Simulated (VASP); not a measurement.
# AgI in VASP: settings compared, part 2 of 2

VASP 6.6.1. Earlier steps stand in the parts before.

### 4 Single point, r2SCAN (strain +4.5%)

File POSCAR:

```
AgI
1.0
   -2.4282222702      2.4282222702      3.4378487106
    2.4282222702     -2.4282222702      3.4378487106
    2.4282222702      2.4282222702     -3.4378487106
Ag I
1 1
Direct
    0.2500000000      0.7500000000      0.5000000000
    0.0000000000      0.0000000000      0.0000000000
```

File INCAR.step1:

```
SYSTEM = AgI
  PREC = Accurate
  ENCUT = 550
  ISMEAR = 0
  SIGMA = 0.01
  LREAL = .False.
  LASPH = .True.
  NELM = 120
  NBANDS = 16
  GGA = PE
  ALGO = Normal
  EDIFF = 1E-5
  LWAVE = .True.
  LCHARG = .False.
  GGA_COMPAT = .False.
```

File INCAR.step2:

```
SYSTEM = AgI
  PREC = Accurate
  ENCUT = 550
  EDIFF = 1E-6
  ISMEAR = 0
  SIGMA = 0.01
  LREAL = .False.
  LASPH = .True.
  NELM = 120
  ALGO = Normal
  ISIF = 2
  LWAVE = .False.
  LCHARG = .False.
  METAGGA = R2SCAN
  LMIXTAU = .True.
  NBANDS = 16
  ISTART = 1
  GGA_COMPAT = .False.
```

File KPOINTS:

```
regular mesh
0
Gamma
  8 8 8
  0 0 0
```

Potentials or basis: VASP PAW PBE potentials, release 64 (Ag, I).

Run with:

```sh
$ cat potpaw_PBE.64/Ag/POTCAR potpaw_PBE.64/I/POTCAR > POTCAR
$ cp INCAR.step1 INCAR
$ mpirun -np 1 vasp_std > vasp.out
$ cp INCAR.step2 INCAR
$ mpirun -np 1 vasp_std > vasp.out
```

OUTCAR:

```text
SYSTEM = AgI
   PREC = Accurate
   ENCUT = 550
   EDIFF = 1E-6
   ISMEAR = 0
   LREAL = .False.
   LASPH = .True.
   NELM = 120
   ISIF = 2
   METAGGA = R2SCAN
   ISTART = 1

 ion  position               nearest neighbor table
   1  0.250  0.750  0.500-   2 2.98   2 2.98   2 2.98   2 2.98
   2  0.000  0.000  0.000-   1 2.98   1 2.98   1 2.98   1 2.98

  LATTYP: Found a body centered tetragonal cell.
 ALAT       =     4.8564445404
 C/A-ratio  =     1.4157883126

  Lattice vectors:

 A1 = (  -2.4282222702,   2.4282222702,   3.4378487106)
 A2 = (   2.4282222702,  -2.4282222702,   3.4378487106)
 A3 = (   2.4282222702,   2.4282222702,  -3.4378487106)

Analysis of symmetry for initial positions (statically):
=====================================================================
 Subroutine PRICEL returns:
 Original cell was already a primitive cell.

 Routine SETGRP: Setting up the symmetry group for a
 body centered tetragonal supercell.

 Subroutine GETGRP returns: Found  8 space group operations
 (whereof  8 operations were pure point group operations)
 out of a pool of 16 trial point group operations.

The static configuration has the point symmetry D_2d.

Analysis of symmetry for dynamics (positions and initial velocities):
=====================================================================
 Subroutine PRICEL returns:
 Original cell was already a primitive cell.

 Routine SETGRP: Setting up the symmetry group for a
 body centered tetragonal supercell.

 Subroutine GETGRP returns: Found  8 space group operations
 (whereof  8 operations were pure point group operations)
 out of a pool of 16 trial point group operations.

The dynamic configuration has the point symmetry D_2d.

 Subroutine INISYM returns: Found  8 space group operations
 (whereof  8 operations are pure point group operations),
 and found     1 'primitive' translations

----------------------------------------------------------------------------------------

                                     Primitive cell

  volume of cell :      81.0818

  direct lattice vectors                    reciprocal lattice vectors
    -2.428222270  2.428222270  3.437848711     0.000000000  0.205911957  0.145439792
     2.428222270 -2.428222270  3.437848711     0.205911957  0.000000000  0.145439792
     2.428222270  2.428222270 -3.437848711     0.205911957  0.205911957  0.000000000

  length of vectors
     4.859149158  4.859149158  4.859149158     0.252096146  0.252096146  0.291203482

  position of ions in fractional coordinates (direct lattice)
     0.250000000  0.750000000  0.500000000
     0.000000000  0.000000000  0.000000000

  ion indices of the primitive-cell ions
   primitive index   ion index
                 1           1
                 2           2

----------------------------------------------------------------------------------------

 KPOINTS: regular mesh

Automatic generation of k-mesh.
 Grid dimensions read from file:
 generate k-points for:    8    8    8

 Generating k-lattice:

  Cartesian coordinates                     Fractional coordinates (reciprocal lattice)
     0.000000000  0.025738995  0.018179974     0.125000000  0.000000000  0.000000000
     0.025738995  0.000000000  0.018179974     0.000000000  0.125000000  0.000000000
     0.025738995  0.025738995  0.000000000     0.000000000  0.000000000  0.125000000

  Length of vectors
     0.031512018  0.031512018  0.036400435

  Shift w.r.t. Gamma in fractional coordinates (k-lattice)
     0.000000000  0.000000000  0.000000000

 Subroutine IBZKPT returns following result:
 ===========================================

 Found     59 irreducible k-points:

 Following reciprocal coordinates:
            Coordinates               Weight
  0.000000  0.000000  0.000000      1.000000
  0.125000  0.000000  0.000000      8.000000
  0.250000  0.000000  0.000000      8.000000
  0.375000  0.000000  0.000000      8.000000
  0.500000  0.000000  0.000000      4.000000
  0.125000  0.125000  0.000000      8.000000
[... 16 lines left out ...]
  0.250000  0.125000  0.125000     16.000000
  0.375000  0.125000  0.125000      8.000000
 [... further k-points ...]
   k-points           NKPTS =     59   k-points in BZ     NKDIM =     59   number of bands    NBANDS=     16
   number of dos      NEDOS =    301   number of ions     NIONS =      2
   total plane-waves  NPLWV =  64000
   dimension x,y,z NGX =    40 NGY =   40 NGZ =   40
   dimension x,y,z NGXF=    80 NGYF=   80 NGZF=   80
   ions per type =               1   1
   NGX,Y,Z   is equivalent  to a cutoff of  13.69, 13.69, 13.69 a.u.
   NGXF,Y,Z  is equivalent  to a cutoff of  27.37, 27.37, 27.37 a.u.
 SYSTEM =  AgI
   PREC   = accura    normal or accurate (medium, high low for compatibility)
   ISTART =      1    job   : 0-new  1-cont  2-samecut
   ICHARG =      0    charge: 1-file 2-atom 10-const
   ISPIN  =      1    spin polarized calculation?
   LNONCOLLINEAR =      F non collinear calculations
   LSORBIT =      F    spin-orbit coupling
   LASPH  =      T    aspherical Exc in radial PAW
   ENCUT  =  550.0 eV  40.42 Ry    6.36 a.u.   9.29  9.29  9.29*2*pi/ulx,y,z
   NELM   =    120;   NELMIN=  2; NELMDL=  0     # of ELM steps
   EDIFF  = 0.1E-05   stopping-criterion for ELM
   LREAL  =      F    real-space projection
   EDIFFG = 0.1E-04   stopping-criterion for IOM
   NSW    =      0    number of steps for IOM
   IBRION =     -1    ionic relax: 0-MD 1-quasi-New 2-CG
   NFREE  =      0    steps in history (QN), initial steepest desc. (CG)
   ISIF   =      2    stress and relaxation
   ISYM   =      2    0-nonsym 1-usesym 2-fastsym
   POTIM  = 0.5000    time-step for ionic-motion
   TEBEG  =    0.0;   TEEND  =   0.0 temperature during run
   PSTRESS=    0.0 pullay stress
   NELECT =      18.0000    total number of electrons
   NUPDOWN=      -1.0000    fix difference up-down
   EMIN   =  10.00;   EMAX   =-10.00  energy-range for DOS
   EFERMI =   0.00;   METHOD = LEGACY
   ISMEAR =     0;   SIGMA  =   0.01  broadening in eV -4-tet -1-fermi 0-gaus
   EFERMI_NEDOS =   21; number of points for ismear=-14 and -15
   IALGO  =     38    algorithm
   IMIX   =      4    mixing-type and parameters
     AMIX     =   0.40;   BMIX     =  1.00
     AMIX_MAG =   1.60;   BMIX_MAG =  1.00
  volume/ion in A,a.u.               =      40.54       273.58
  Fermi-wavevector in a.u.,A,eV,Ry     =   0.991268  1.873225 13.369254  0.982612
  Thomas-Fermi vector in A             =   2.122997
   LORBIT       =      0    0 simple, 1 ext, 2 COOP (PROOUT), +10 PAW based schemes
   METAGGA = R2SCAN    functional components
   LHFCALC =     F    Hartree Fock is set to
   AEXX    =    0.0000 exact exchange contribution
   IVDW    =     0    specifies the selected vdW correction
   LEPSILON=     F    determine dielectric tensor
   LRPA    =     F    only Hartree local field effects (RPA)
 non-spin polarized calculation
 Gauss-broadening in eV      SIGMA  =   0.01
  energy-cutoff  :      550.00
  volume of cell :       81.08
 maximum number of plane-waves:      2421
 NGX is ok and might be reduce to    40
   NGX = 19   NGY = 19   NGZ = 19

 number of electron      17.9999999 magnetization

 Free energy of the ion-electron system (eV)
  ---------------------------------------------------
  ext. energy  EPLUGINS =         0.00000000
  ---------------------------------------------------
  free energy    TOTEN  =       -46.42581653 eV

  energy without entropy =      -46.42581653  energy(sigma->0) =      -46.42581653

 E-fermi :   1.2382     XC(G=0):  -8.1439

 val. band max:        1.1319801568   @ k =   0.0000   0.0000   0.0000
 cond. band min:       2.9388188211   @ k =   0.0000   0.0000   0.0000
 fundamental gap:      1.8068386643
 Fermi energy:         1.2382326955

 k-point     1 :       0.0000    0.0000    0.0000
  band No.  band energies     occupation
      1     -11.1993      2.00000
      2      -2.2676      2.00000
      3      -2.2671      2.00000
      4      -2.2671      2.00000
      5      -1.3382      2.00000
      6      -1.3377      2.00000
[... 8 lines left out ...]
     15      11.4935      0.00000
     16      11.5056      0.00000
[... 419 lines left out ...]
 k-point    24 :       0.3750    0.1250    0.1250
  band No.  band energies     occupation
      1     -10.9846      2.00000
      2      -2.1451      2.00000
      3      -2.0658      2.00000
      4      -1.8994      2.00000
      5      -1.3596      2.00000
      6      -1.2995      2.00000
[... 8 lines left out ...]
     15      12.0662      0.00000
     16      12.7134      0.00000

 [... further k-points ...]
[... 5 lines left out ...]
  --------------------------------------------------------------------------------------
  -------------------------------------------------------------------------------------
  Total       -1.4096500     -1.4096500     -1.4142156      0.0000000      0.0000000      0.0000000
  in kB      -27.8546843    -27.8546843    -27.9449020      0.0000000      0.0000000      0.0000000
  external PRESSURE =     -27.8847568 kB  Pullay stress =       0.0000000 kB

 VOLUME and BASIS-vectors are now :
 -----------------------------------------------------------------------------
  energy-cutoff  :      550.00
  volume of cell :       81.08
      direct lattice vectors                 reciprocal lattice vectors
    -2.428222270  2.428222270  3.437848711     0.000000000  0.205911957  0.145439792
     2.428222270 -2.428222270  3.437848711     0.205911957  0.000000000  0.145439792
     2.428222270  2.428222270 -3.437848711     0.205911957  0.205911957  0.000000000

 POSITION                                       TOTAL-FORCE (eV/Angst)
 -----------------------------------------------------------------------------------
      2.42822      0.00000      1.71892         0.000000     -0.000000     -0.000000
      0.00000      0.00000      0.00000        -0.000000      0.000000      0.000000
 -----------------------------------------------------------------------------------
    total drift:                                0.000000     -0.000000      0.000000

  FREE ENERGIE OF THE ION-ELECTRON SYSTEM (eV)
  ---------------------------------------------------
  free  energy   TOTEN  =       -46.4258165313 eV

  energy  without entropy=      -46.4258165313  energy(sigma->0) =      -46.42581653
```

Run time: 4.1 min. Hardware: 1 thread of Intel Xeon Platinum 8488C (Sapphire Rapids), shared host; peak memory 0.31 GiB.

Results:

```
Free energy            : -46.4258 eV
Pressure               : -2.8 GPa
Band gap on the k mesh : 1.81 eV
```

Caveat: the cell differs from its parent crystal (strain +4.5%); the PAW data sets were made with another functional, which shifts forces and pressure a little; spin-orbit coupling is left out, which moves the levels of the heavy elements.

### 5 Single point, r2SCAN (uniaxial x strain +0.5%)

File POSCAR:

```
AgI
1.0
   -2.3347844074      2.3243249452      3.2907520921
    2.3347844074     -2.3243249452      3.2907520921
    2.3347844074      2.3243249452     -3.2907520921
Ag I
1 1
Direct
    0.2493810404      0.7493810404      0.5000000000
    0.0006189596      0.0006189596      0.0000000000
```

File INCAR.step1:

```
SYSTEM = AgI
PREC = Accurate ; ENCUT = 550
ISMEAR = 0 ; SIGMA = 0.01
LREAL = .False. ; LASPH = .True.
NELM = 120 ; NBANDS = 16
GGA = PE ; ALGO = Normal
EDIFF = 1E-5 ; LWAVE = .True.
LCHARG = .False. ; GGA_COMPAT = .False.
```

File INCAR.step2:

```
SYSTEM = AgI
PREC = Accurate ; ENCUT = 550
EDIFF = 1E-6 ; ISMEAR = 0
SIGMA = 0.01 ; LREAL = .False.
LASPH = .True. ; NELM = 120
ALGO = Normal ; ISIF = 2
LWAVE = .False. ; LCHARG = .True.
METAGGA = R2SCAN ; LMIXTAU = .True.
LELF = .True. ; LVHAR = .True.
NBANDS = 16 ; ISTART = 1
GGA_COMPAT = .False.
```

File KPOINTS:

```
Automatic mesh
0
Gamma
  8 8 8
  0 0 0
```

Run with:

```sh
$ cat potpaw_PBE.64/Ag/POTCAR potpaw_PBE.64/I/POTCAR > POTCAR
$ cp INCAR.step1 INCAR
$ mpirun -np 1 vasp_std > vasp.out
$ cp INCAR.step2 INCAR
$ mpirun -np 1 vasp_std > vasp.out
```

Wall time 3.7 min (1 thread of Intel Xeon Platinum 8488C (Sapphire Rapids), shared host); peak memory 0.3 GiB.

The run converged. Its results:

```yaml
Free_energy: -46.5255 eV
Pressure: -0.2 GPa
Band_gap_on_the_k_mesh: 1.79 eV
```

Levels at points of the mesh, in eV from the valence-band top:
```tsv
k point	band 7	band 8	band 9	band 10	band 11	band 12
(0.00, 0.00, 0.00)	0.00	0.00	0.00	1.79	6.29	6.31
(0.50, 0.00, 0.00)	-2.79	-0.68	-0.67	3.21	6.70	6.71
(0.00, 0.50, 0.00)	-2.79	-0.68	-0.67	3.24	6.72	6.73
(0.50, 0.50, 0.00)	-2.44	-1.69	-1.68	4.00	4.23	8.83
(0.50, 0.50, 0.50)	-2.44	-1.70	-1.68	3.99	4.23	8.84
```

Caveat: the cell differs from its parent crystal (uniaxial x strain +0.5%); the PAW data sets were made with another functional, which shifts forces and pressure a little; spin-orbit coupling is left out, which moves the levels of the heavy elements.

### 6 The runs side by side

```csv
level,cell,cutoff (eV),smearing,gap on the mesh (eV),pressure (GPa)
PBE,"a = 4.656 Å, angles 119.8, 120.1, 90.1°, 2 atoms",500,fermi-dirac 0.02 eV,1.34,0.5
r2SCAN,"a = 4.651 Å, angles 120.0, 120.0, 89.9°, 2 atoms",550,gaussian 0.01 eV,1.79,-0.1
r2SCAN,"a = 4.859 Å, angles 120.0, 120.0, 89.9°, 2 atoms",550,gaussian 0.01 eV,1.81,-2.8
r2SCAN,"a = 4.656 Å, angles 119.8, 120.1, 90.1°, 2 atoms",550,gaussian 0.01 eV,1.79,-0.2
```

Alike in all rows: task single point; potentials or basis VASP PAW PBE potentials, release 64 (Ag, I); no spin polarisation; k mesh 8 × 8 × 8.

Caveats: spin-orbit coupling is left out, which moves the levels of the heavy elements; the PAW data sets were made with another functional, which shifts forces and pressure a little (at least some runs).

Absolute energies hang on the potentials; compare differences alone.
